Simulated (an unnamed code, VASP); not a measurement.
**Two plane-wave programs on InC2**

File INCAR:

```
SYSTEM = InC2
PREC = Accurate ; ENCUT = 600
EDIFF = 1E-6 ; ISMEAR = 0
SIGMA = 0.1 ; LREAL = .False.
LASPH = .True. ; NELM = 100
ALGO = Normal ; ISIF = 3
LWAVE = .False. ; LCHARG = .False.
GGA = PE ; IBRION = 2
NSW = 90 ; EDIFFG = -0.04
```

The input KPOINTS:

```
regular mesh
0
Gamma
  4 4 8
  0 0 0
```

File POSCAR:

```
InC2
1.0
    5.6000802800      0.0000000000      0.0000000000
    0.0000000000      5.6000802800      0.0000000000
    0.0000000000      0.0000000000      2.2194710300
In C
2 4
Direct
    0.5000000000      0.5000000000      0.0000000000
    0.0000000000      0.0000000000      0.0000000000
    0.8631799800      0.6368200200      0.0000000000
    0.1368200200      0.3631799800      0.0000000000
    0.6368200200      0.1368200200      0.0000000000
    0.3631799800      0.8631799800      0.0000000000
```

Input for the unnamed code:

```yaml
crystal:
  lattice:
    - [5.60008028, 0.0, 0.0]
    - [0.0, 5.60008028, 0.0]
    - [0.0, 0.0, 2.21947103]
  atoms:
    - { symbol: In, position: [0.5, 0.5, 0.0] }
    - { symbol: In, position: [0.0, 0.0, 0.0] }
    - { symbol: C, position: [0.86317998, 0.63682002, 0.0] }
    - { symbol: C, position: [0.13682002, 0.36317998, 0.0] }
    - { symbol: C, position: [0.63682002, 0.13682002, 0.0] }
    - { symbol: C, position: [0.36317998, 0.86317998, 0.0] }
basis:
  ecutwfc: 420
kpoints:
  mp_grid: { grid: [4, 4, 8] }
hamiltonian:
  xc: pbe
scf:
  occupations: { method: gaussian, width: 0.1 }
  lower_state_search: "off"
output:
  forces: true
  stress: true
  eigenvalues: true
relax:
  adjacent_minimum: "off"
  f_tol: 0.04
  max_steps: 70
  cell: { stress_tol: 0.4 }
```

Alike in both runs: task relaxation of cell and atoms; functional PBE; k mesh 4 × 4 × 8; occupations gaussian, width 0.1 eV; no spin polarisation.

|  | VASP | unnamed code |
| --- | --- | --- |
| version | VASP 6.6.1 | unnamed code |
| potentials or method | VASP PAW PBE potentials, release 64 (In_d, C), cutoff 600 eV | scalar-relativistic, plane waves, PAW |
| valence electrons in the cell | 42 | 42 |

```csv
,VASP,unnamed code,unnamed code less VASP
"gap on the k mesh at the Fermi level, each at its own relaxed structure (eV)",none,none,-
relaxed volume (Å³/atom),16.39,18.86,+2.474
relaxed cell length with the largest relative difference (Å),3.366,3.847,+0.4806
```

A gap of «none» marks a metal or a gap that the smearing closes. One of these differences is far larger than is usual between the two programs; its cause wasn't traced.

Noted on VASP's run: the volume moved by over 15 %.

How long it took:

|  | unnamed code | VASP |
| --- | --- | --- |
| wall time | 103 s | not given |
| run on | 1 thread | 1 core |
| processor | Arm Neoverse V1 | Intel Xeon 6975P-C (Granite Rapids) |
| launch command | `dft run input.yaml --threads 1 --pin off --max-ram 2560MiB --backend cpu --events-out ev --progress --plain --runs-dir out` | `mpirun -np 1 vasp_std > vasp.out` |

Each time is that of a single run on a host shared with other jobs, which can slow it. The unnamed code's time covers its whole relaxation, of 23 steps. The unnamed code was a development build. These times show the scale of the cost.
